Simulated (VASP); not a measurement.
# Pd (Pm-3m) in VASP: single point with PBEsol

Aim: the single point of Pd with PBEsol.

All numbers are computed with VASP 6.6.1; they aren't measurements. Logs are shortened: lines on timing, memory, paths and dates and some standing lists are left out, and cuts for length are marked.

## 1. The cell of the first run

The structure is cubic, space group Pm-3m (No. 221). Conventional cell: a = 3.969 Å, b = 3.969 Å, c = 3.969 Å, α = 90.00°, β = 90.00°, γ = 90.00°. Within 5.2 Å of Pd (site symmetry m-3m) lie 6 Pd at 3.97 Å.

## 2. Single point, PBEsol

File INCAR:

```
SYSTEM = Pd
PREC     = Accurate       ! precision mode
ENCUT    = 500            ! plane-wave cutoff, eV
EDIFF    = 1E-6           ! SCF threshold, eV
ISMEAR   = 1              ! smearing method
SIGMA    = 0.05           ! smearing width, eV
LREAL    = .FALSE.        ! projectors in reciprocal space
LASPH    = .TRUE.         ! aspherical terms in the spheres
NELM     = 120            ! most SCF steps
ALGO     = Normal         ! electronic algorithm
ISIF     = 2              ! what is computed and relaxed
LWAVE    = .FALSE.        ! write WAVECAR
LCHARG   = .FALSE.        ! write CHGCAR
GGA      = PS             ! functional
NBANDS   = 11             ! bands
GGA_COMPAT= .FALSE.
```

File KPOINTS:

```
regular mesh
0
G
  6 6 6
  0 0 0
```

File POSCAR:

```
Pd
1.0
    3.9692950000      0.0000000000      0.0000000000
    0.0000000000      3.9692950000      0.0000000000
    0.0000000000      0.0000000000      3.9692950000
Pd
1
Direct
    0.0000000000      0.0000000000      0.0000000000
```

Potentials or basis: VASP PAW PBE potentials, release 64 (Pd).

Command:

```sh
cat potpaw_PBE.64/Pd/POTCAR > POTCAR
mpirun -np 1 vasp_std > vasp.out
```

OUTCAR:

```text
SYSTEM = Pd
   PREC = Accurate
   ENCUT = 500
   EDIFF = 1E-6
   ISMEAR = 1
   LREAL = .FALSE.
   LASPH = .TRUE.
   NELM = 120
   ISIF = 2
   GGA = PS

 ion  position               nearest neighbor table
   1  0.000  0.000  0.000-

  LATTYP: Found a simple cubic cell.
 ALAT       =     3.9692950000

  Lattice vectors:

 A1 = (   3.9692950000,   0.0000000000,   0.0000000000)
 A2 = (   0.0000000000,   3.9692950000,   0.0000000000)
 A3 = (   0.0000000000,   0.0000000000,   3.9692950000)

Analysis of symmetry for initial positions (statically):
=====================================================================
 Subroutine PRICEL returns:
 Original cell was already a primitive cell.

 Routine SETGRP: Setting up the symmetry group for a
 simple cubic supercell.

 Subroutine GETGRP returns: Found 48 space group operations
 (whereof 48 operations were pure point group operations)
 out of a pool of 48 trial point group operations.

The static configuration has the point symmetry O_h .

Analysis of symmetry for dynamics (positions and initial velocities):
=====================================================================
 Subroutine PRICEL returns:
 Original cell was already a primitive cell.

 Routine SETGRP: Setting up the symmetry group for a
 simple cubic supercell.

 Subroutine GETGRP returns: Found 48 space group operations
 (whereof 48 operations were pure point group operations)
 out of a pool of 48 trial point group operations.

The dynamic configuration has the point symmetry O_h .

 Subroutine INISYM returns: Found 48 space group operations
 (whereof 48 operations are pure point group operations),
 and found     1 'primitive' translations

----------------------------------------------------------------------------------------

                                     Primitive cell

  volume of cell :      62.5374

  direct lattice vectors                    reciprocal lattice vectors
     3.969295000  0.000000000  0.000000000     0.251933908  0.000000000  0.000000000
     0.000000000  3.969295000  0.000000000     0.000000000  0.251933908  0.000000000
     0.000000000  0.000000000  3.969295000     0.000000000  0.000000000  0.251933908

  length of vectors
     3.969295000  3.969295000  3.969295000     0.251933908  0.251933908  0.251933908

  position of ions in fractional coordinates (direct lattice)
     0.000000000  0.000000000  0.000000000

  ion indices of the primitive-cell ions
[... 75 lines left out ...]
   ISIF   =      2    stress and relaxation
   ISYM   =      2    0-nonsym 1-usesym 2-fastsym
   POTIM  = 0.5000    time-step for ionic-motion
   TEBEG  =    0.0;   TEEND  =   0.0 temperature during run
   PSTRESS=    0.0 pullay stress
   NELECT =      10.0000    total number of electrons
   NUPDOWN=      -1.0000    fix difference up-down
   EMIN   =  10.00;   EMAX   =-10.00  energy-range for DOS
   EFERMI =   0.00;   METHOD = LEGACY
   ISMEAR =     1;   SIGMA  =   0.05  broadening in eV -4-tet -1-fermi 0-gaus
   EFERMI_NEDOS =   21; number of points for ismear=-14 and -15
   IALGO  =     38    algorithm
   IMIX   =      4    mixing-type and parameters
     AMIX     =   0.40;   BMIX     =  1.00
     AMIX_MAG =   1.60;   BMIX_MAG =  1.00
  volume/ion in A,a.u.               =      62.54       422.02
  Fermi-wavevector in a.u.,A,eV,Ry     =   0.888576  1.679166 10.742726  0.789568
  Thomas-Fermi vector in A             =   2.010024
   LORBIT       =      0    0 simple, 1 ext, 2 COOP (PROOUT), +10 PAW based schemes
   GGA     = PS    functional components
   LHFCALC =     F    Hartree Fock is set to
   AEXX    =    0.0000 exact exchange contribution
   IVDW    =     0    specifies the selected vdW correction
   LEPSILON=     F    determine dielectric tensor
   LRPA    =     F    only Hartree local field effects (RPA)
 non-spin polarized calculation
 Methfessel and Paxton  Order N= 1 SIGMA  =   0.05
  energy-cutoff  :      500.00
  volume of cell :       62.54
 maximum number of plane-waves:      1622
 NGX is ok and might be reduce to    30
   NGX = 15   NGY = 15   NGZ = 15

 number of electron      10.0000000 magnetization

 number of electron       9.9999996 magnetization

 Free energy of the ion-electron system (eV)
  ---------------------------------------------------
  ext. energy  EPLUGINS =         0.00000000
  ---------------------------------------------------
  free energy    TOTEN  =        -2.18263391 eV

  energy without entropy =       -2.18441124  energy(sigma->0) =       -2.18322635

 E-fermi :  -1.7516     XC(G=0):  -6.1090

 val. band max:       -1.7585866074   @ k =   0.5000   0.0000   0.0000
 cond. band min:      -1.7470629428   @ k =   0.5000   0.3333   0.3333
 fundamental gap:      0.0115236646
 Fermi energy:        -1.7516303966

 k-point     1 :       0.0000    0.0000    0.0000
  band No.  band energies     occupation
      1      -2.8064      2.00000
      2      -2.3670      2.00000
      3      -2.3670      2.00000
      4      -1.7731      1.65760
      5      -1.7731      1.65760
      6      -1.7731      1.65760
      7       6.8884      0.00000
      8       6.8884      0.00000
      9       6.8884      0.00000
     10       8.6055      0.00000
     11       9.4640      0.00000
[... 253 lines left out ...]
 k-point    20 :       0.5000    0.5000    0.5000
  band No.  band energies     occupation
      1      -2.1860      2.00000
      2      -2.1860      2.00000
      3      -2.1860      2.00000
      4      -1.6561     -0.02114
      5      -1.6561     -0.02114
      6       3.0655      0.00000
      7       3.9608      0.00000
      8       3.9608      0.00000
      9       3.9608      0.00000
     10       7.0771      0.00000
     11       7.3494      0.00000

------------------------ aborting loop because EDIFF is reached ----------------------------------------

  FORCE on cell =-STRESS in cart. coord.  units (eV):
  Direction    XX          YY          ZZ          XY          YZ          ZX
  --------------------------------------------------------------------------------------
  -------------------------------------------------------------------------------------
  Total       -1.5698947     -1.5698947     -1.5698947     -0.0000000     -0.0000000     -0.0000000
  in kB      -40.2198986    -40.2198986    -40.2198986     -0.0000000     -0.0000000     -0.0000000
  external PRESSURE =     -40.2198986 kB  Pullay stress =       0.0000000 kB

 VOLUME and BASIS-vectors are now :
 -----------------------------------------------------------------------------
  energy-cutoff  :      500.00
  volume of cell :       62.54
      direct lattice vectors                 reciprocal lattice vectors
     3.969295000  0.000000000  0.000000000     0.251933908  0.000000000  0.000000000
     0.000000000  3.969295000  0.000000000     0.000000000  0.251933908  0.000000000
     0.000000000  0.000000000  3.969295000     0.000000000  0.000000000  0.251933908

 POSITION                                       TOTAL-FORCE (eV/Angst)
 -----------------------------------------------------------------------------------
      0.00000      0.00000      0.00000         0.000000      0.000000      0.000000
 -----------------------------------------------------------------------------------
    total drift:                                0.000000      0.000000     -0.000000

  FREE ENERGIE OF THE ION-ELECTRON SYSTEM (eV)
  ---------------------------------------------------
  free  energy   TOTEN  =        -2.1826339052 eV

  energy  without entropy=       -2.1844112439  energy(sigma->0) =       -2.18322635
```

OSZICAR:

```text
N       E                     dE             d eps       ncg     rms          rms(c)
DAV:   1     0.395028773240E+02    0.39503E+02   -0.39176E+03   440   0.692E+02
DAV:   2    -0.118283140648E+01   -0.40686E+02   -0.37233E+02   490   0.127E+02
DAV:   3    -0.237181880287E+01   -0.11890E+01   -0.11029E+01   512   0.229E+01
DAV:   4    -0.237962271020E+01   -0.78039E-02   -0.78031E-02   520   0.194E+00
DAV:   5    -0.237977942615E+01   -0.15672E-03   -0.15672E-03   500   0.270E-01    0.329E+00
DAV:   6    -0.226828074300E+01    0.11150E+00   -0.37301E+00   455   0.963E+00    0.282E+00
DAV:   7    -0.218475635134E+01    0.83524E-01   -0.57697E-01   464   0.424E+00    0.984E-01
DAV:   8    -0.218286669346E+01    0.18897E-02   -0.38194E-03   461   0.484E-01    0.129E-01
DAV:   9    -0.218261493779E+01    0.25176E-03   -0.11410E-03   464   0.196E-01    0.445E-02
DAV:  10    -0.218262674763E+01   -0.11810E-04   -0.71516E-05   446   0.453E-02    0.149E-02
DAV:  11    -0.218263360292E+01   -0.68553E-05   -0.12909E-05   446   0.231E-02    0.696E-03
DAV:  12    -0.218263390522E+01   -0.30230E-06   -0.27507E-07   412   0.264E-03
   1 F= -.21826339E+01 E0= -.21832264E+01  d E =0.177734E-02
```

Wall time 16 s (1 thread of Intel Xeon Platinum 8375C at 2.90GHz (Ice Lake), shared host); peak memory 0.16 GiB.

Results:

```
Free energy            : -2.1826 eV
Pressure               : -4.0 GPa
Band gap on the k mesh : zero (band 5 reaches -1.66 eV, above the bottom of band 6 at -1.81 eV)
```

Caveat: the PAW data sets were made with another functional, which shifts forces and pressure a little.
